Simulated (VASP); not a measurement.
Crystal: CdNiSe3.

```
Cd Ni Se
1.0
     4.85842    0.00000    0.00000
     0.00000    4.85842    0.00000
     0.00000    0.00000    4.85842
Cd Ni Se
1 1 3
Cartesian
  2.4292 2.4292 2.4292
  0.0000 0.0000 0.0000
  2.4292 0.0000 0.0000
  0.0000 2.4292 0.0000
  0.0000 0.0000 2.4292
```

- Program: VASP 6.6.1
- Task: relaxation of cell and atoms
- Functional: PBE
- Potentials or basis: VASP PAW PBE potentials, release 64 (Cd, Ni, Se)
- Cutoff: 600 eV
- k mesh: 8 × 8 × 8
- Occupations: gaussian, width 0.1 eV
- Spin: no spin polarisation

At the start: pressure -3.2 GPa; volume 22.94 Å³/atom.

Question: Where does the relaxation end?

Answer: Over 3 steps the energy falls by 12.9 meV/atom and the volume is 21.70 Å³/atom (-5.4 %); space group Pm-3m (No. 221, to 0.05 Å).

The path:
```
step  energy change (eV)  largest force (eV/Å)  pressure (GPa)  volume (Å³)
   1              0.0000                0.0000           -3.17       114.68
   2             -0.0619                0.0000            0.74       107.31
   3             -0.0646                0.0000            0.01       108.49
```

Final structure:
```
Cd Ni Se
1.0
     4.76936    0.00000    0.00000
     0.00000    4.76936    0.00000
     0.00000    0.00000    4.76936
Cd Ni Se
1 1 3
Direct
  0.50000 0.50000 0.50000
  0.00000 0.00000 0.00000
  0.50000 0.00000 0.00000
  0.00000 0.50000 0.00000
  0.00000 0.00000 0.50000
```

Caveat: the run has no spin polarisation.

The PBE cell relaxation behind this (5 atoms in its input) needed 5 min (wall time) on one MPI rank of Intel Xeon Platinum 8259CL (Skylake/Cascade Lake). Launch command: `mpirun -np 1 vasp_std > vasp.out`. The host was shared with other jobs.
